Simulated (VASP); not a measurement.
# TeWSe (v_hb.a) in VASP: single point with PBEsol+D3(BJ)

Aim: the single point of TeWSe (v_hb.a) with PBEsol+D3(BJ).

Everything below comes from runs of VASP 6.6.1. Logs are shortened: lines on timing, memory, paths and dates and some standing lists are left out, and cuts for length are marked.

### 1 The cell of the first run

The cell holds a slab with vacuum, 3 atoms: a = 3.355 Å, b = 3.355 Å, c = 21.680 Å, α = 90.00°, β = 90.00°, γ = 120.00°.

### 2 Single point, PBEsol+D3(BJ)

Contents of INCAR:

```
SYSTEM = TeWSe
  ALGO = Normal
  DIPOL = 0.5 0.5 0.423
  EDIFF = 1E-6
  ENCUT = 400
  GGA = PS
  GGA_COMPAT = .FALSE.
  IDIPOL = 3
  ISIF = 2
  ISMEAR = 0
  IVDW = 12
  LASPH = .TRUE.
  LCHARG = .FALSE.
  LDIPOL = .TRUE.
  LREAL = .FALSE.
  LWAVE = .FALSE.
  NBANDS = 20
  NELM = 120
  NELMDL = -8
  PREC = Accurate
  SIGMA = 0.04
```

Contents of KPOINTS:

```
k-points
0
G
  12 12 1
  0 0 0
```

Contents of POSCAR:

```
TeWSe
1.0
    3.3554742269      0.0000000000      0.0000000000
   -1.6777371135      2.9059259222      0.0000000000
    0.0000000000      0.0000000000     21.6800000000
Se W Te
1 1 1
Direct
    0.6666666667      0.3333333333      0.3439461063
    0.3333333333      0.6666666667      0.4188901827
    0.6666666667      0.3333333333      0.5053687943
```

Potentials or basis: VASP PAW PBE potentials, release 64 (Se, W_sv, Te).

On the command line:

```console
$ cat potpaw_PBE.64/Se/POTCAR potpaw_PBE.64/W_sv/POTCAR potpaw_PBE.64/Te/POTCAR > POTCAR
$ mpirun -np 1 vasp_std > vasp.out
```

OUTCAR:

```text
SYSTEM = TeWSe
   EDIFF = 1E-6
   ENCUT = 400
   GGA = PS
   ISIF = 2
   ISMEAR = 0
   IVDW = 12
   LASPH = .TRUE.
   LREAL = .FALSE.
   NELM = 120
   NELMDL = -8
   PREC = Accurate
 IVDW          = 12

 ion  position               nearest neighbor table
   1  0.667  0.333  0.344-   2 2.53   2 2.53   2 2.53
   2  0.333  0.667  0.419-   1 2.53   1 2.53   1 2.53   3 2.70   3 2.70   3 2.70
   3  0.667  0.333  0.505-   2 2.70   2 2.70   2 2.70

  LATTYP: Found a hexagonal cell.
 ALAT       =     3.3554742269
 C/A-ratio  =     6.4610837497

  Lattice vectors:

 A1 = (   3.3554742269,   0.0000000000,   0.0000000000)
 A2 = (  -1.6777371135,   2.9059259222,   0.0000000000)
 A3 = (   0.0000000000,   0.0000000000,  21.6800000000)

Analysis of symmetry for initial positions (statically):
=====================================================================
 Subroutine PRICEL returns:
 Original cell was already a primitive cell.

 Routine SETGRP: Setting up the symmetry group for a
 hexagonal supercell.

 Subroutine GETGRP returns: Found  6 space group operations
 (whereof  6 operations were pure point group operations)
 out of a pool of 24 trial point group operations.

The static configuration has the point symmetry C_3v.

Analysis of symmetry for dynamics (positions and initial velocities):
=====================================================================
 Subroutine PRICEL returns:
 Original cell was already a primitive cell.

 Routine SETGRP: Setting up the symmetry group for a
 hexagonal supercell.

 Subroutine GETGRP returns: Found  6 space group operations
 (whereof  6 operations were pure point group operations)
 out of a pool of 24 trial point group operations.

The dynamic configuration has the point symmetry C_3v.

 Subroutine INISYM returns: Found  6 space group operations
 (whereof  6 operations are pure point group operations),
 and found     1 'primitive' translations

----------------------------------------------------------------------------------------

                                     Primitive cell

  volume of cell :     211.3965

  direct lattice vectors                    reciprocal lattice vectors
     3.355474227  0.000000000  0.000000000     0.298020468  0.172062198  0.000000000
    -1.677737114  2.905925922  0.000000000     0.000000000  0.344124395  0.000000000
     0.000000000  0.000000000 21.680000000     0.000000000  0.000000000  0.046125461

  length of vectors
     3.355474227  3.355474227 21.680000000     0.344124395  0.344124395  0.046125461

  position of ions in fractional coordinates (direct lattice)
     0.666666667  0.333333333  0.343946106
     0.333333333  0.666666667  0.418890183
     0.666666667  0.333333333  0.505368794

  ion indices of the primitive-cell ions
   primitive index   ion index
                 1           1
                 2           2
                 3           3

----------------------------------------------------------------------------------------

 KPOINTS: k-points

Automatic generation of k-mesh.
 Grid dimensions read from file:
 generate k-points for:   12   12    1

 Generating k-lattice:

  Cartesian coordinates                     Fractional coordinates (reciprocal lattice)
     0.024835039  0.014338516  0.000000000     0.083333333  0.000000000  0.000000000
     0.000000000  0.028677033  0.000000000     0.000000000  0.083333333  0.000000000
     0.000000000  0.000000000  0.046125461     0.000000000  0.000000000  1.000000000

  Length of vectors
     0.028677033  0.028677033  0.046125461

  Shift w.r.t. Gamma in fractional coordinates (k-lattice)
     0.000000000  0.000000000  0.000000000

 Subroutine IBZKPT returns following result:
 ===========================================

 Found     19 irreducible k-points:

 Following reciprocal coordinates:
            Coordinates               Weight
  0.000000  0.000000  0.000000      1.000000
  0.083333  0.000000  0.000000      6.000000
  0.166667  0.000000  0.000000      6.000000
  0.250000  0.000000  0.000000      6.000000
  0.333333  0.000000  0.000000      6.000000
  0.416667 -0.000000  0.000000      6.000000
[... 11 lines left out ...]
  0.333333  0.250000  0.000000     12.000000
  0.333333  0.333333  0.000000      2.000000
   k-points           NKPTS =     19   k-points in BZ     NKDIM =     19   number of bands    NBANDS=     20
   number of dos      NEDOS =    301   number of ions     NIONS =      3
   total plane-waves  NPLWV =  82944
   dimension x,y,z NGX =    24 NGY =   24 NGZ =  144
   dimension x,y,z NGXF=    48 NGYF=   48 NGZF=  288
   ions per type =               1   1   1
   NGX,Y,Z   is equivalent  to a cutoff of  11.89, 11.89, 11.04 a.u.
   NGXF,Y,Z  is equivalent  to a cutoff of  23.78, 23.78, 22.08 a.u.
 SYSTEM =  TeWSe
   PREC   = accura    normal or accurate (medium, high low for compatibility)
   ISTART =      0    job   : 0-new  1-cont  2-samecut
   ICHARG =      2    charge: 1-file 2-atom 10-const
   ISPIN  =      1    spin polarized calculation?
   LNONCOLLINEAR =      F non collinear calculations
   LSORBIT =      F    spin-orbit coupling
   LASPH  =      T    aspherical Exc in radial PAW
   ENCUT  =  400.0 eV  29.40 Ry    5.42 a.u.   5.47  5.47 35.35*2*pi/ulx,y,z
   NELM   =    120;   NELMIN=  2; NELMDL= -8     # of ELM steps
   EDIFF  = 0.1E-05   stopping-criterion for ELM
   LREAL  =      F    real-space projection
   EDIFFG = 0.1E-04   stopping-criterion for IOM
   NSW    =      0    number of steps for IOM
   IBRION =     -1    ionic relax: 0-MD 1-quasi-New 2-CG
   NFREE  =      0    steps in history (QN), initial steepest desc. (CG)
   ISIF   =      2    stress and relaxation
   ISYM   =      2    0-nonsym 1-usesym 2-fastsym
   POTIM  = 0.5000    time-step for ionic-motion
   TEBEG  =    0.0;   TEEND  =   0.0 temperature during run
   PSTRESS=    0.0 pullay stress
   NELECT =      26.0000    total number of electrons
   NUPDOWN=      -1.0000    fix difference up-down
   EMIN   =  10.00;   EMAX   =-10.00  energy-range for DOS
   EFERMI =   0.00;   METHOD = LEGACY
   ISMEAR =     0;   SIGMA  =   0.04  broadening in eV -4-tet -1-fermi 0-gaus
   EFERMI_NEDOS =   21; number of points for ismear=-14 and -15
   IALGO  =     38    algorithm
   IMIX   =      4    mixing-type and parameters
     AMIX     =   0.40;   BMIX     =  1.00
     AMIX_MAG =   1.60;   BMIX_MAG =  1.00
  volume/ion in A,a.u.               =      70.47       475.52
  Fermi-wavevector in a.u.,A,eV,Ry     =   0.814142  1.538505  9.018306  0.662827
  Thomas-Fermi vector in A             =   1.923995
   LORBIT       =      0    0 simple, 1 ext, 2 COOP (PROOUT), +10 PAW based schemes
   GGA     = PS    functional components
   LHFCALC =     F    Hartree Fock is set to
   AEXX    =    0.0000 exact exchange contribution
   IVDW    =    12    specifies the selected vdW correction
   LEPSILON=     F    determine dielectric tensor
   LRPA    =     F    only Hartree local field effects (RPA)
 non-spin polarized calculation
 Gauss-broadening in eV      SIGMA  =   0.04
  energy-cutoff  :      400.00
  volume of cell :      211.40
 maximum number of plane-waves:      3911
 NGX is ok and might be reduce to    24
   NGX = 11   NGY = 11   NGZ = 71

 number of electron      26.0000002 magnetization

 dipolmoment           0.000000      0.000000     -0.036412 electrons x Angstroem

 Free energy of the ion-electron system (eV)
  ---------------------------------------------------
  ext. energy  EPLUGINS =         0.00000000
  ---------------------------------------------------
  free energy    TOTEN  =       -22.04256973 eV

  energy without entropy =      -22.04256973  energy(sigma->0) =      -22.04256973

 E-fermi :  -0.8434     XC(G=0):  -3.8973

 val. band max:       -1.1937638027   @ k =   0.3333   0.3333   0.0000
 cond. band min:       0.3145188610   @ k =   0.1667   0.1667   0.0000
 fundamental gap:      1.5082826636
 Fermi energy:        -0.8434334548

 k-point     1 :       0.0000    0.0000    0.0000
  band No.  band energies     occupation
      1     -74.9774      2.00000
      2     -39.2537      2.00000
      3     -39.1132      2.00000
      4     -39.1132      2.00000
      5     -15.4367      2.00000
      6     -13.9634      2.00000
[... 12 lines left out ...]
     19       3.6686      0.00000
     20       3.8635      0.00000

 k-point     2 :       0.0833    0.0000    0.0000
  band No.  band energies     occupation
      1     -74.9769      2.00000
      2     -39.2512      2.00000
      3     -39.1261      2.00000
      4     -39.1162      2.00000
      5     -15.3389      2.00000
      6     -13.8853      2.00000
[... 12 lines left out ...]
     19       3.8785      0.00000
     20       4.0357      0.00000

 k-point     3 :       0.1667    0.0000    0.0000
  band No.  band energies     occupation
      1     -74.9755      2.00000
      2     -39.2444      2.00000
      3     -39.1609      2.00000
      4     -39.1245      2.00000
      5     -15.0629      2.00000
      6     -13.6514      2.00000
[... 12 lines left out ...]
     19       4.2718      0.00000
     20       4.4304      0.00000

 k-point     4 :       0.2500    0.0000    0.0000
  band No.  band energies     occupation
      1     -74.9735      2.00000
      2     -39.2351      2.00000
      3     -39.2082      2.00000
      4     -39.1357      2.00000
      5     -14.6643      2.00000
      6     -13.2651      2.00000
[... 314 lines left out ...]
 k-point    18 :       0.3333    0.2500    0.0000
  band No.  band energies     occupation
      1     -74.9690      2.00000
      2     -39.2693      2.00000
      3     -39.2129      2.00000
      4     -39.2123      2.00000
      5     -13.6363      2.00000
      6     -11.6888      2.00000
[... 12 lines left out ...]
     19       5.3407      0.00000
     20       6.6123      0.00000

 k-point    19 :       0.3333    0.3333    0.0000
  band No.  band energies     occupation
      1     -74.9687      2.00000
      2     -39.2547      2.00000
      3     -39.2348      2.00000
      4     -39.2115      2.00000
      5     -13.5760      2.00000
      6     -11.5543      2.00000
[... 12 lines left out ...]
     19       4.7688      0.00000
     20       7.0065      0.00000

------------------------ aborting loop because EDIFF is reached ----------------------------------------

 vacuum level on the upper side and lower side of the slab       (xc-potential included)        -0.336         0.321

 Edisp (eV)   -0.97616

 E8    (eV) :    -0.6926

  FORCE on cell =-STRESS in cart. coord.  units (eV):
  Direction    XX          YY          ZZ          XY          YZ          ZX
  --------------------------------------------------------------------------------------
  -------------------------------------------------------------------------------------
  Total      -0.18360    -0.18360     0.12372     0.00000     0.00000     0.00000
  in kB      -1.39151    -1.39151     0.93770     0.00000     0.00000     0.00000
  external pressure =       -0.62 kB  Pullay stress =        0.00 kB

 VOLUME and BASIS-vectors are now :
 -----------------------------------------------------------------------------
  energy-cutoff  :      400.00
  volume of cell :      211.40
      direct lattice vectors                 reciprocal lattice vectors
     3.355474227  0.000000000  0.000000000     0.298020468  0.172062198  0.000000000
    -1.677737114  2.905925922  0.000000000     0.000000000  0.344124395  0.000000000
     0.000000000  0.000000000 21.680000000     0.000000000  0.000000000  0.046125461

 POSITION                                       TOTAL-FORCE (eV/Angst)
 -----------------------------------------------------------------------------------
      1.67774      0.96864      7.45675        -0.000000      0.000000     -0.051198
     -0.00000      1.93728      9.08154         0.000000     -0.000000      0.013697
      1.67774      0.96864     10.95640        -0.000000      0.000000      0.037501
 -----------------------------------------------------------------------------------
    total drift:                                0.000000     -0.000000     -0.000123

  FREE ENERGIE OF THE ION-ELECTRON SYSTEM (eV)
  ---------------------------------------------------
  free  energy   TOTEN  =       -23.0187293265 eV

  energy  without entropy=      -23.0187293265  energy(sigma->0) =      -23.01872933

 vacuum level on the upper side and lower side of the slab         3.312         3.978
```

Wall time 2.5 min (1 thread of AMD EPYC 7R13, shared host); peak memory 0.27 GiB.

What came out:

```yaml
Free_energy: -23.0187 eV
Largest_force: 0.051 eV/Å
Band_gap_on_the_k_mesh: 1.51 eV, indirect (least direct gap 1.59 eV)
Dispersion_energy_per_atom: -0.325 eV
```

Forces in eV/Å, atoms in the order of the input:
```
Se   0.000  0.000 -0.051
W    0.000  0.000  0.014
Te   0.000  0.000  0.038
```

Caveat: the PAW data sets were made with another functional, which shifts forces and pressure a little; spin-orbit coupling is left out, which moves the levels of the heavy elements.
